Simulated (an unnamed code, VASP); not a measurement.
## Al2O3: VASP beside the unnamed code

POSCAR

```
Al2O3
1.0
    3.0174825440      0.0000000000      0.0000000000
   -1.5087412720      2.6132165386      0.0000000000
    0.0000000000      0.0000000000      7.5746360022
Al O
2 3
Direct
    0.0000000000      0.0000000000      0.7220490000
    0.0000000000      0.0000000000      0.2779510000
    0.0000000000      0.0000000000      0.5000000000
    0.6666666667      0.3333333333      0.8005460000
    0.3333333333      0.6666666667      0.1994540000
```

INCAR.step1

```
SYSTEM = Al2O3
  PREC = Accurate
  ENCUT = 520
  EDIFF = 1E-5
  ISMEAR = -1
  SIGMA = 0.05
  LREAL = .FALSE.
  LASPH = .TRUE.
  NELM = 60
  ALGO = Normal
  ISIF = 2
  LWAVE = .TRUE.
  GGA = PE
  NBANDS = 20
  KPAR = 4
```

Contents of INCAR.step2:

```
SYSTEM = Al2O3
  PREC = Accurate
  ENCUT = 520
  EDIFF = 1E-6
  ISMEAR = -1
  SIGMA = 0.05
  LREAL = .FALSE.
  LASPH = .TRUE.
  NELM = 60
  ALGO = Normal
  ISIF = 2
  LWAVE = .FALSE.
  LCHARG = .TRUE.
  GGA = PE
  LHFCALC = .TRUE.
  HFSCREEN = 0.2079
  PRECFOCK = Fast
  LVHAR = .TRUE.
  ISTART = 1
  NBANDS = 20
  KPAR = 4
```

KPOINTS

```
Automatic mesh
0
G
  8 8 4
  0 0 0
```

Contents of input:

```
crystal:
  lattice:
    - [3.017482544, 0.0, 0.0]
    - [-1.508741272, 2.6132165386, 0.0]
    - [0.0, 0.0, 7.5746360022]
  atoms:
    - { symbol: Al, position: [0.0, 0.0, 0.722049] }
    - { symbol: Al, position: [0.0, 0.0, 0.277951] }
    - { symbol: O, position: [0.0, 0.0, 0.5] }
    - { symbol: O, position: [0.6666666667, 0.3333333333, 0.800546] }
    - { symbol: O, position: [0.3333333333, 0.6666666667, 0.199454] }
hamiltonian:
  xc: hse06
  pseudopotentials: { kind: paw }
kpoints:
  mp_grid: { grid: [8, 8, 4] }
  band_path:
    path:
      - [[0.0, 0.0, 0.0], [0.5, 0.0, 0.0], [0.3333333333, 0.3333333333, 0.0], [0.0, 0.0, 0.0], [0.0, 0.0, 0.5], [0.5, 0.0, 0.5], [0.3333333333, 0.3333333333, 0.5], [0.0, 0.0, 0.5]]
      - [[0.5, 0.0, 0.5], [0.5, 0.0, 0.0]]
      - [[0.3333333333, 0.3333333333, 0.0], [0.3333333333, 0.3333333333, 0.5]]
    npoints: 4
scf:
  occupations: { method: fermi_dirac, width: 0.05 }
  n_extra_bands: 12
output:
  forces: true
  stress: true
  eigenvalues: true
  fatbands: false
  write_density: true
  write_potential: true
  elf: true
  volumetric_format: npy
```

Alike in both runs: functional HSE06; k mesh 8 × 8 × 4; occupations fermi-dirac, width 0.05 eV; no spin polarisation.

```csv
,VASP,unnamed code
version,VASP 6.6.1,unnamed code
potentials or method,"VASP PAW PBE potentials, release 64 (Al, O)",unnamed-code PAW
plane-wave cutoff (eV),520,420
valence electrons in the cell,24,24
task,single point,band structure
```

VASP gave:

- gap on the k mesh at the Fermi level (eV): 3.91
- least direct gap on the mesh (eV): 3.91
- pressure (GPa): -5.5
- traceless stress, the component that is largest in VASP (GPa): -0.62
- rms of the force components (eV/Å): 0.180

Estimate the unnamed code's values.

gap on the k mesh at the Fermi level (eV): 3.93; least direct gap on the mesh (eV): 3.93; pressure (GPa): -5.6; traceless stress, the component that is largest in VASP (GPa): -0.84; rms of the force components (eV/Å): 0.191.

Atom by atom the forces differ by 0.021 eV/Å (rms over components).

Run times:

|  | VASP | unnamed code |
| --- | --- | --- |
| wall time | not given | 93 s |
| run on | 4 cores (one MPI rank each) | 2 threads |
| processor | Intel Xeon 6975P-C (Granite Rapids) | AMD EPYC 7R13 (Zen 3) |
| GPUs | none | 1 NVIDIA H100 GPU |
| launch command | `mpirun -np 4 vasp_std > vasp.out` | not recorded |

Each run was timed once on a shared host, so it is rough. A run may also have computed things that aren't shown. The unnamed code was a development build. These times show the scale of the cost.
